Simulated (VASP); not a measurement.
A run of VASP 6.6.1 is set up as follows.

The input INCAR:

```
SYSTEM = Al
PREC = Accurate
ENCUT = 500
EDIFF = 1E-7
ISMEAR = -1
SIGMA = 0.05
LREAL = .FALSE.
LASPH = .TRUE.
NELM = 120
ALGO = Normal
ISIF = 3
LWAVE = .FALSE.
LCHARG = .FALSE.
GGA = PE
IBRION = 2
NSW = 60
EDIFFG = -0.005
GGA_COMPAT = .FALSE.
NELMIN = 4
```

Contents of KPOINTS:

```
regular mesh
0
G
  12 12 12
  0 0 0
```

The input POSCAR:

```
Al
1.0
    0.0000000000      2.7415165562      2.7415165562
    2.7415165562      0.0000000000      2.7415165562
    2.7415165562      2.7415165562      0.0000000000
Al
2
Direct
   -0.1250000000     -0.1250000000     -0.1250000000
    0.1250000000      0.1250000000      0.1250000000
```

Potentials or basis: VASP PAW PBE potentials, release 64 (Al).

Command:

```bash
$ cat potpaw_PBE.64/Al/POTCAR > POTCAR
$ mpirun -np 1 vasp_std > vasp.out
```

Task: What does it give for the space group after relaxing (to 0.1 Å)?

Result: Fd-3m (No. 227).

Task: Predict the relaxed cell.

Result: a = 4.278 Å, b = 4.278 Å, c = 4.278 Å, α = 60.00°, β = 60.00°, γ = 60.00°.

Task: What does it give for the band gap on the k mesh?

Result: Zero (bands 3 and 4 overlap by 3.47 eV).

Task: Estimate the relaxed volume.

Result: 27.68 Å³/atom.

Final structure:
```
Al
1.0
     0.00000    3.02509    3.02509
     3.02509    0.00000    3.02509
     3.02509    3.02509    0.00000
Al
2
Direct
  0.87500 0.87500 0.87500
  0.12500 0.12500 0.12500
```

Caveat: the volume moved by over 15 % at a fixed basis, so the end points are rough.

Time and hardware: the PBE cell relaxation behind this (2 atoms in its input) took 41 s on one MPI rank of Intel Xeon 8481C. The host was shared, so the time is rough.
